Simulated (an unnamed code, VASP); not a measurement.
## One calculation of I, two programs

```
I
1.0
     5.18693    0.00000    0.00000
    -2.59347    4.49202    0.00000
     0.00000    0.00000    5.88475
I
3
Direct
  0.22540 0.00000 0.33333
  0.00000 0.22540 0.66667
  0.77460 0.77460 0.00000
```

Alike in both runs: task single point; functional PBEsol; k mesh 6 × 6 × 4; occupations gaussian, width 0.1 eV; no spin polarisation.

```csv
,VASP,unnamed code
version,VASP 6.6.1,unnamed code
potentials or method,"VASP PAW PBE potentials, release 64 (I)","scalar-relativistic, plane waves, PAW"
plane-wave cutoff (eV),520,420
valence electrons in the cell,21,51
```

VASP gave:

* gap on the k mesh at the Fermi level (eV): none
* pressure (GPa): 4.6
* traceless stress, the component that is largest in VASP (GPa): 4.92
* rms of the force components (eV/Å): 1.001

**Question.** Estimate the unnamed code's values.

**Answer.** gap on the k mesh at the Fermi level (eV): none; pressure (GPa): 4.6; traceless stress, the component that is largest in VASP (GPa): 4.92; rms of the force components (eV/Å): 1.003.

VASP's potentials were made for PBE, not for PBEsol. Atom by atom the forces differ by 0.003 eV/Å (rms over components). A gap of «none» marks a metal or a gap that the smearing closes. The functional is the same, so the differences come from potentials, cutoffs and numerics. VASP's potentials hold 21 valence electrons a cell and the unnamed code's 51, so a difference there can come from the potentials and not from the codes.

Spin-orbit coupling is off throughout.
